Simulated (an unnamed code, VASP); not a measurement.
PdCl4 in VASP and in the unnamed code

```xyz
5
Lattice="-2.7589 3.3040 3.6107 2.7589 -3.3040 3.6107 2.7589 3.3040 -3.6107" Properties=species:S:1:pos:R:3 pbc="T T T"
Pd    0.0000    0.0000    0.0000
Cl    2.7589    1.6146    1.2844
Cl    2.7589    1.6146   -1.2844
Cl    0.0000    1.6893    4.8951
Cl    0.0000    1.6893    2.3263
```

Alike in both runs: task relaxation of cell and atoms; functional PBE; k mesh 3 × 3 × 3; occupations gaussian, width 0.15 eV; no spin polarisation.

|  | VASP | unnamed code |
| --- | --- | --- |
| version | VASP 6.6.1 | unnamed code |
| potentials or method | VASP PAW PBE potentials, release 64 (Pd, Cl), cutoff 600 eV | scalar-relativistic, plane waves, PAW |
| valence electrons in the cell | 38 | 46 |

VASP gave:

| Quantity | Value |
| --- | --- |
| gap on the k mesh at the Fermi level, each at its own relaxed structure (eV) | none |
| relaxed volume (Å³/atom) | 30.41 |
| relaxed length of the cell vector where the two differ most in proportion (Å) | 5.866 |

Q: What did the unnamed code give for the same quantities?

A: gap on the k mesh at the Fermi level, each at its own relaxed structure (eV): none; relaxed volume (Å³/atom): 29.47; relaxed length of the cell vector where the two differ most in proportion (Å): 5.853.

A gap of «none» marks a metal or a gap that the smearing closes. VASP's potentials hold 38 valence electrons a cell and the unnamed code's 46, so a difference there can come from the potentials and not from the codes.

The k mesh is coarse, so the values compare programs but aren't converged. Noted on VASP's run: the volume moved by over 15 %.

Run times:

|  | VASP | unnamed code |
| --- | --- | --- |
| wall time | not given | 22 s |
| run on | 1 core | 1 thread |
| processor | Intel Xeon 8259CL | Arm Neoverse V2 |
| launch command | `mpirun -np 1 vasp_std > vasp.out` | `dft run input.yaml --threads 1 --pin off --max-ram 2560MiB --backend cpu --events-out ev --progress --plain --runs-dir out` |

Each time is that of a single run on a host shared with other jobs, which can slow it. The unnamed code's time covers its whole relaxation, of 10 steps. The unnamed code was a development build. These times show the scale of the cost.
